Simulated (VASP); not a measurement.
# K (Fm-3m) in VASP: relaxation of cell and atoms with LDA

Aim: the relaxation of cell and atoms of K with LDA.

Everything below comes from runs of VASP 6.6.1. Logs are shortened: lines on timing, memory, paths and dates and some standing lists are left out, and cuts for length are marked.

## (1) The cell of the first run

It takes space group Fm-3m (No. 225, cubic). Conventional cell: a = 5.048 Å, b = 5.048 Å, c = 5.048 Å, α = 90.00°, β = 90.00°, γ = 90.00°. Within 4.7 Å of K (site symmetry m-3m) lie 12 K at 3.57 Å.

This isn't the form of K at room conditions, which is bcc.

## (2) Relaxation of cell and atoms, LDA, target pressure -2 GPa, at which the enthalpy is minimised

Input file INCAR:

```
SYSTEM = K
ALGO = Normal ; EDIFF = 1E-7
EDIFFG = -0.01 ; ENCUT = 500
GGA_COMPAT = .False. ; IBRION = 2
ISIF = 3 ; ISMEAR = -1
LASPH = .True. ; LCHARG = .False.
LREAL = .False. ; LWAVE = .False.
NELM = 120 ; NELMIN = 4
NSW = 80 ; PREC = Accurate
PSTRESS = -20.0 ; SIGMA = 0.15
```

Input file KPOINTS:

```
k-points
0
Gamma
  9 9 9
  0 0 0
```

Input file POSCAR:

```
K
1.0
    0.0000000000      2.5240000000      2.5240000000
    2.5240000000      0.0000000000      2.5240000000
    2.5240000000      2.5240000000      0.0000000000
K
1
Direct
    0.0000000000      0.0000000000      0.0000000000
```

Potentials or basis: VASP PAW LDA potentials, release 64 (K_sv).

Launch:

```
$ cat potpaw_LDA.64/K_sv/POTCAR > POTCAR
$ mpirun -np 1 vasp_std > vasp.out
```

OUTCAR:

```text
SYSTEM = K
   EDIFF = 1E-7
   EDIFFG = -0.01
   ENCUT = 500
   IBRION = 2
   ISIF = 3
   ISMEAR = -1
   LASPH = .True.
   LREAL = .False.
   NELM = 120
   NELMIN = 4
   NSW = 80
   PREC = Accurate
   PSTRESS = -20.0

 ion  position               nearest neighbor table
   1  0.000  0.000  0.000-

  LATTYP: Found a face centered cubic cell.
 ALAT       =     5.0480000000

  Lattice vectors:

 A1 = (   0.0000000000,   2.5240000000,   2.5240000000)
 A2 = (   2.5240000000,   0.0000000000,   2.5240000000)
 A3 = (   2.5240000000,   2.5240000000,   0.0000000000)

Analysis of symmetry for initial positions (statically):
=====================================================================
 Subroutine PRICEL returns:
 Original cell was already a primitive cell.

 Routine SETGRP: Setting up the symmetry group for a
 face centered cubic supercell.

 Subroutine GETGRP returns: Found 48 space group operations
 (whereof 48 operations were pure point group operations)
 out of a pool of 48 trial point group operations.

The static configuration has the point symmetry O_h .

Analysis of symmetry for dynamics (positions and initial velocities):
=====================================================================
 Subroutine PRICEL returns:
 Original cell was already a primitive cell.

 Routine SETGRP: Setting up the symmetry group for a
 face centered cubic supercell.

 Subroutine GETGRP returns: Found 48 space group operations
 (whereof 48 operations were pure point group operations)
 out of a pool of 48 trial point group operations.

The dynamic configuration has the point symmetry O_h .

 Subroutine INISYM returns: Found 48 space group operations
 (whereof 48 operations are pure point group operations),
 and found     1 'primitive' translations

----------------------------------------------------------------------------------------

                                     Primitive cell

  volume of cell :      32.1587

  direct lattice vectors                    reciprocal lattice vectors
     0.000000000  2.524000000  2.524000000    -0.198098257  0.198098257  0.198098257
     2.524000000  0.000000000  2.524000000     0.198098257 -0.198098257  0.198098257
     2.524000000  2.524000000  0.000000000     0.198098257  0.198098257 -0.198098257

  length of vectors
     3.569475031  3.569475031  3.569475031     0.343116246  0.343116246  0.343116246

  position of ions in fractional coordinates (direct lattice)
     0.000000000  0.000000000  0.000000000

  ion indices of the primitive-cell ions
   primitive index   ion index
                 1           1

----------------------------------------------------------------------------------------

 KPOINTS: k-points

Automatic generation of k-mesh.
 Grid dimensions read from file:
 generate k-points for:    9    9    9

 Generating k-lattice:

  Cartesian coordinates                     Fractional coordinates (reciprocal lattice)
    -0.022010917  0.022010917  0.022010917     0.111111111  0.000000000  0.000000000
     0.022010917 -0.022010917  0.022010917     0.000000000  0.111111111  0.000000000
     0.022010917  0.022010917 -0.022010917     0.000000000  0.000000000  0.111111111

  Length of vectors
     0.038124027  0.038124027  0.038124027

  Shift w.r.t. Gamma in fractional coordinates (k-lattice)
     0.000000000  0.000000000  0.000000000

 Subroutine IBZKPT returns following result:
 ===========================================

 Found     35 irreducible k-points:

 Following reciprocal coordinates:
            Coordinates               Weight
  0.000000  0.000000  0.000000      1.000000
  0.111111  0.000000  0.000000      8.000000
  0.222222  0.000000  0.000000      8.000000
  0.333333  0.000000  0.000000      8.000000
  0.444444  0.000000  0.000000      8.000000
  0.111111  0.111111  0.000000      6.000000
[... 16 lines left out ...]
 -0.333333  0.333333  0.000000     12.000000
  0.444444  0.444444  0.000000      6.000000
 [... further k-points ...]
   k-points           NKPTS =     35   k-points in BZ     NKDIM =     35   number of bands    NBANDS=      8
   number of dos      NEDOS =    301   number of ions     NIONS =      1
   total plane-waves  NPLWV =  21952
   dimension x,y,z NGX =    28 NGY =   28 NGZ =   28
   dimension x,y,z NGXF=    56 NGYF=   56 NGZF=   56
   ions per type =               1
   NGX,Y,Z   is equivalent  to a cutoff of  13.04, 13.04, 13.04 a.u.
   NGXF,Y,Z  is equivalent  to a cutoff of  26.08, 26.08, 26.08 a.u.
 SYSTEM =  K
   PREC   = accura    normal or accurate (medium, high low for compatibility)
   ISTART =      0    job   : 0-new  1-cont  2-samecut
   ICHARG =      2    charge: 1-file 2-atom 10-const
   ISPIN  =      1    spin polarized calculation?
   LNONCOLLINEAR =      F non collinear calculations
   LSORBIT =      F    spin-orbit coupling
   LASPH  =      T    aspherical Exc in radial PAW
   ENCUT  =  500.0 eV  36.75 Ry    6.06 a.u.   6.51  6.51  6.51*2*pi/ulx,y,z
   NELM   =    120;   NELMIN=  4; NELMDL= -5     # of ELM steps
   EDIFF  = 0.1E-06   stopping-criterion for ELM
   LREAL  =      F    real-space projection
   EDIFFG = -.1E-01   stopping-criterion for IOM
   NSW    =     80    number of steps for IOM
   IBRION =      2    ionic relax: 0-MD 1-quasi-New 2-CG
   NFREE  =      1    steps in history (QN), initial steepest desc. (CG)
   ISIF   =      3    stress and relaxation
   ISYM   =      2    0-nonsym 1-usesym 2-fastsym
   POTIM  = 0.5000    time-step for ionic-motion
   TEBEG  =    0.0;   TEEND  =   0.0 temperature during run
   PSTRESS=  -20.0 pullay stress
   NELECT =       9.0000    total number of electrons
   NUPDOWN=      -1.0000    fix difference up-down
   EMIN   =  10.00;   EMAX   =-10.00  energy-range for DOS
   EFERMI =   0.00;   METHOD = LEGACY
   ISMEAR =    -1;   SIGMA  =   0.15  broadening in eV -4-tet -1-fermi 0-gaus
   EFERMI_NEDOS =   21; number of points for ismear=-14 and -15
   IALGO  =     38    algorithm
   IMIX   =      4    mixing-type and parameters
     AMIX     =   0.40;   BMIX     =  1.00
     AMIX_MAG =   1.60;   BMIX_MAG =  1.00
  volume/ion in A,a.u.               =      32.16       217.02
  Fermi-wavevector in a.u.,A,eV,Ry     =   1.070836  2.023587 15.601663  1.146690
  Thomas-Fermi vector in A             =   2.206558
   LORBIT       =      0    0 simple, 1 ext, 2 COOP (PROOUT), +10 PAW based schemes
   GGA     = CA    functional components
   LHFCALC =     F    Hartree Fock is set to
   AEXX    =    0.0000 exact exchange contribution
   IVDW    =     0    specifies the selected vdW correction
   LEPSILON=     F    determine dielectric tensor
   LRPA    =     F    only Hartree local field effects (RPA)
 conjugate gradient relaxation of ions
 non-spin polarized calculation
  energy-cutoff  :      500.00
  volume of cell :       32.16
 maximum number of plane-waves:       869
 NGX is ok and might be reduce to    28

--------------------------------------- Ionic step        1  -------------------------------------------

 number of electron       9.0000001 magnetization

 Free energy of the ion-electron system (eV)
  ---------------------------------------------------
  ext. energy  EPLUGINS =         0.00000000
  ---------------------------------------------------
  free energy    TOTEN  =        -0.56306505 eV

  energy without entropy =       -0.50699855  energy(sigma->0) =       -0.53503180

------------------------ aborting loop because EDIFF is reached ----------------------------------------

  FORCE on cell =-STRESS in cart. coord.  units (eV):
  Direction    XX          YY          ZZ          XY          YZ          ZX
  --------------------------------------------------------------------------------------
  -------------------------------------------------------------------------------------
  Total        2.0878325      2.0878325      2.0878325     -0.0000000     -0.0000000      0.0000000
  in kB      104.0179232    104.0179232    104.0179232     -0.0000000     -0.0000000      0.0000000
  external PRESSURE =     124.0179232 kB  Pullay stress =     -20.0000000 kB
[... 22 lines left out ...]
  enthalpy is  TOTEN    =        -0.9645021084 eV   P V=       -0.4014370575

--------------------------------------- Ionic step        2  -------------------------------------------

 number of electron       8.9999999 magnetization

 E-fermi :   1.0703     XC(G=0):  -7.2806

 val. band max:        0.9255840320   @ k =   0.4444   0.0000   0.0000
 cond. band min:       1.0732775160   @ k =   0.4444   0.3333   0.0000
 fundamental gap:      0.1476934840
 Fermi energy:         1.0703414584

 k-point     1 :       0.0000    0.0000    0.0000
  band No.  band energies     occupation
      1     -30.6368      2.00000
      2     -14.2127      2.00000
      3     -14.2127      2.00000
      4     -14.2127      2.00000
      5      -1.8709      2.00000
      6       5.4683      0.00000
      7       5.4683      0.00000
      8       5.4683      0.00000
[... 318 lines left out ...]
  FREE ENERGIE OF THE ION-ELECTRON SYSTEM (eV)
  ---------------------------------------------------
  free  energy   TOTEN  =        -1.1789859578 eV

  energy  without entropy=       -1.1238059466  energy(sigma->0) =       -1.15139595

  enthalpy is  TOTEN    =        -2.0154749763 eV   P V=       -0.8364890185

[... ionic steps 4 to 8 ...]

--------------------------------------- Ionic step        9  -------------------------------------------

 number of electron       8.9999981 magnetization

------------------------ aborting loop because EDIFF is reached ----------------------------------------

  FORCE on cell =-STRESS in cart. coord.  units (eV):
  Direction    XX          YY          ZZ          XY          YZ          ZX
  --------------------------------------------------------------------------------------
  -------------------------------------------------------------------------------------
  Total       -1.8664800     -1.8664800     -1.8664800      0.0000000      0.0000000      0.0000000
  in kB      -20.3271784    -20.3271784    -20.3271784      0.0000000      0.0000000      0.0000000
  external PRESSURE =      -0.3271784 kB  Pullay stress =     -20.0000000 kB
[... 59 lines left out ...]
  enthalpy is  TOTEN    =        -2.4941588301 eV   P V=       -1.8213144870

--------------------------------------- Ionic step       11  -------------------------------------------

 number of electron       8.9999982 magnetization

 Free energy of the ion-electron system (eV)
  ---------------------------------------------------
  ext. energy  EPLUGINS =         0.00000000
  ---------------------------------------------------
  free energy    TOTEN  =        -0.66543803 eV

  energy without entropy =       -0.58118261  energy(sigma->0) =       -0.62331032

 E-fermi :  -1.2615     XC(G=0):  -4.3628

 val. band max:       -1.3046411596   @ k =   0.4444   0.0000   0.0000
 cond. band min:      -1.2042954553   @ k =  -0.3333   0.2222   0.0000
 fundamental gap:      0.1003457043
 Fermi energy:        -1.2614856550

 k-point     1 :       0.0000    0.0000    0.0000
  band No.  band energies     occupation
      1     -33.7837      2.00000
      2     -17.4579      2.00000
      3     -17.4579      2.00000
      4     -17.4579      2.00000
      5      -2.6091      1.99975
      6       2.0900      0.00000
      7       2.0900      0.00000
      8       2.0900      0.00000
[... 281 lines left out ...]
  FREE ENERGIE OF THE ION-ELECTRON SYSTEM (eV)
  ---------------------------------------------------
  free  energy   TOTEN  =        -0.6654380297 eV

  energy  without entropy=       -0.5811826120  energy(sigma->0) =       -0.62331032

  enthalpy is  TOTEN    =        -2.4942141270 eV   P V=       -1.8287760973

 reached required accuracy - stopping structural energy minimisation
```

Wall time 94 s (1 thread of AMD EPYC 7R43 (Zen 3), shared host); peak memory 0.11 GiB.

What came out:

```
Free energy                                                : -0.6654 eV
Relaxed volume                                             : 146.50 Å³/atom
Relaxed cell                                               : a = 5.917 Å, b = 5.917 Å, c = 5.917 Å, α = 60.00°, β = 60.00°, γ = 60.00°
Space group after relaxing (to 0.1 Å)                      : Fm-3m (No. 225)
Energy change on relaxing (the run minimises the enthalpy) : -102.4 meV/atom
Ionic steps                                                : 11
Pressure after relaxing                                    : -2.0 GPa
Band gap on the k mesh                                     : zero (an odd number of electrons rules out a gap without spin polarisation)
```

The path:
| step | energy change (eV) | largest force (eV/Å) | pressure (GPa) | volume (Å³) |
| --- | --- | --- | --- | --- |
| 1 | 0.0000 | 0.0000 | 10.40 | 32.16 |
| 2 | -0.4902 | 0.0000 | 3.00 | 45.19 |
| 3 | -0.6159 | 0.0000 | -0.28 | 67.01 |
| 4 | -0.2740 | 0.0000 | -1.32 | 129.66 |
| 5 | 13.4659 | 0.0000 | -18.22 | 352.00 |
| 6 | -0.2491 | 0.0000 | -1.42 | 132.58 |
| 7 | 0.0204 | 0.0000 | -2.49 | 155.29 |
| 8 | -0.1361 | 0.0000 | -1.86 | 143.70 |
| 9 | -0.0947 | 0.0000 | -2.03 | 147.11 |
| 10 | -0.1098 | 0.0000 | -1.97 | 145.90 |
| 11 | -0.1024 | 0.0000 | -2.00 | 146.50 |

Final structure:
```xyz
1
Lattice="0.0000 4.1841 4.1841 4.1841 0.0000 4.1841 4.1841 4.1841 0.0000" Properties=species:S:1:pos:R:3 pbc="T T T"
K     0.0000    0.0000    0.0000
```

Caveat: the cell is relaxed towards a set pressure, so the run minimises the enthalpy, not the energy; the volume moved by over 15 % at a fixed basis, so the end points are rough.

The gap in the log of VASP goes by the Fermi energy; the results here count the filled bands.